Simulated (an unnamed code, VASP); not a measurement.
**One calculation of Ru, two programs**

```
CELL_PARAMETERS angstrom
-1.36398 1.36398 4.06471
1.36398 -1.36398 4.06471
1.36398 1.36398 -4.06471
ATOMIC_POSITIONS crystal
Ru 0.85043 0.85043 0.00000
Ru 0.14957 0.14957 0.00000
```

Alike in both runs: functional r2SCAN; k mesh 28 × 28 × 28; occupations gaussian, width 0.1 eV; no spin polarisation.

The unnamed code relaxed the structure, and its values are those at the end. VASP's run is a single point on that final structure, the one shown.

|  | VASP | unnamed code |
| --- | --- | --- |
| version | VASP 6.6.1 | unnamed code |
| potentials or method | VASP PAW PBE potentials, release 64 (Ru_pv) | scalar-relativistic, plane waves, PAW |
| plane-wave cutoff (eV) | 520 | 500 |
| valence electrons in the cell | 28 | 32 |

|  | VASP | unnamed code | unnamed code less VASP |
| --- | --- | --- | --- |
| gap on the k mesh at the Fermi level (eV) | none | none | - |
| pressure (GPa) | 1.3 | 0.0 | -1.29 |
| rms of the force components (eV/Å) | 0.039 | 0.002 | -0.0367 |

VASP's potentials were made for PBE, not for r2SCAN. A gap of «none» marks a metal or a gap that the smearing closes. VASP's potentials hold 28 valence electrons a cell and the unnamed code's 32, so a difference there can come from the potentials and not from the codes.
